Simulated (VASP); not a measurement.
# InGa3P4: single point with PBE

Crystal: InGa3P4.

```
CELL_PARAMETERS angstrom
-2.81022 2.81022 5.61011
2.81022 -2.81022 5.61011
2.81022 2.81022 -5.61011
ATOMIC_POSITIONS crystal
In 0.50000 0.50000 0.00000
Ga 0.75000 0.25000 0.50000
Ga 0.00000 0.00000 0.00000
Ga 0.25000 0.75000 0.50000
P 0.10673 0.63296 0.00000
P 0.36704 0.36704 0.47377
P 0.63296 0.10673 0.00000
P 0.89327 0.89327 0.52623
```

```yaml
Program: VASP 6.6.1
Task: single point
Functional: PBE
Potentials_or_basis: VASP PAW PBE potentials, release 64 (In_d, Ga_d, P)
Cutoff: 520 eV
k_mesh: 8 × 8 × 8
Occupations: gaussian, width 0.02 eV
Spin: no spin polarisation
```

* Pressure: 0.0 GPa
* Largest force: 0.012 eV/Å
* Band gap on the k mesh: 1.15 eV

Forces on the atoms (eV/Å):
```
In   0.000  0.000  0.000
Ga   0.000  0.000  0.000
Ga   0.000  0.000  0.000
Ga   0.000  0.000  0.000
P   -0.005  0.005  0.009
P    0.005  0.005 -0.009
P    0.005 -0.005  0.009
P   -0.005 -0.005 -0.009
```

Levels at points of the mesh, in eV from the valence-band top:
| k point | band 34 | band 35 | band 36 | band 37 | band 38 | band 39 |
| --- | --- | --- | --- | --- | --- | --- |
| (0.00, 0.00, 0.00) | -0.05 | 0.00 | 0.00 | 1.15 | 1.74 | 1.95 |
| (0.50, 0.00, 0.00) | -1.83 | -1.17 | -1.11 | 3.01 | 3.36 | 3.37 |
| (0.50, 0.50, 0.00) | -1.04 | -0.84 | -0.83 | 1.35 | 1.64 | 2.74 |
| (0.50, 0.50, 0.50) | -1.75 | -1.30 | -1.30 | 1.77 | 1.77 | 1.84 |

Run time: 17 min on 1 thread of Intel Xeon 8481C (shared host), peak memory 0.65 GiB.

Caveat: spin-orbit coupling is left out, which moves the levels of the heavy elements. A k mesh can miss the band edges.
